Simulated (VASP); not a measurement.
Crystal: Cu2Ni.

```
Ni Cu
1.0
     0.00000    2.61553    2.61553
     2.61553    0.00000    2.61553
     2.61553    2.61553    0.00000
Ni Cu
1 2
Direct
  0.00000 0.00000 0.00000
  0.25000 0.25000 0.25000
  0.75000 0.75000 0.75000
```

Base run:

```yaml
Program: VASP 6.6.1
Functional: PBEsol
Dispersion: D3(BJ)
Potentials_or_basis: VASP PAW PBE potentials, release 64 (Ni, Cu)
Cutoff: 600 eV
k_mesh: 6 × 6 × 6
Occupations: tetrahedron
Spin: no spin polarisation
```

Its results: band gap on the k mesh zero (bands 16 and 17 overlap by 0.26 eV); pressure 9.5 GPa.

**Question.** The run is repeated on the same cell with these changes: dispersion from D3(BJ) to none; occupations from tetrahedron to fermi-dirac, width 0.1 eV. What comes out?

**Answer.** Band gap on the k mesh zero (bands 16 and 17 overlap by 0.26 eV); pressure 16.0 GPa.

Caveats: the cell stands under pressure; the PAW data sets were made with another functional, which shifts forces and pressure a little; three body term missing (at least some runs); tetrahedron occupations give inexact forces and stress in metals (at least some runs).

Wall-clock times with 3 atoms in the input: PBEsol single point, 16 s; PBEsol+D3(BJ) single point, 22 s. They ran on one MPI rank of Intel Xeon 8481C. Launch command: `mpirun -np 1 vasp_std > vasp.out`. This isn't a like-for-like benchmark. The hosts were shared, so the times are rough.
